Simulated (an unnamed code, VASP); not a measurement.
One calculation of HgPt, two programs

```
Hg Pt
1.0
     2.97100    0.00000    0.00000
     0.00000    2.97100    0.00000
     0.00000    0.00000    3.82500
Hg Pt
1 1
Direct
  0.94000 0.94000 0.94000
  0.56000 0.56000 0.56000
```

Change from the starting cell: shortest bond scaled by 0.76, LAPW.

Alike in both runs: task single point; functional LDA; k mesh 10 × 10 × 8; occupations fermi-dirac, width 0.05 eV; no spin polarisation.

|  | VASP | unnamed code |
| --- | --- | --- |
| version | VASP 6.6.1 | unnamed code |
| potentials or method | VASP PAW LDA potentials, release 64 (Hg, Pt), cutoff 520 eV | all-electron LAPW, scalar-relativistic |

```tsv
	VASP	unnamed code	unnamed code less VASP
pressure (GPa)	51.0	47.5	-3.48
traceless stress, the component that is largest in VASP (GPa)	39.85	38.72	-1.134
rms of the force components (eV/Å)	7.749	7.479	-0.2702
```

LDA's correlation is that of Perdew and Zunger in VASP and of Perdew and Wang (1992) in the unnamed code. Atom by atom the forces differ by 0.271 eV/Å (rms over components). Both programs put the cell under a high pressure, so it lies far from rest at this level. The unnamed code ran all-electron here, and VASP with PAW potentials.

Spin-orbit coupling is off throughout.

Cost of the runs:

- unnamed code: 6.4 min of wall time on 1 thread of an Arm Neoverse V1, started by `dft run input.yaml --threads 1 --pin off --max-ram 2048MiB --backend cpu --events-out ev --progress --plain --runs-dir out`.

Each time is that of a single run on a shared host, so it is rough. A time includes anything else that the run computed. The unnamed code was a development build.
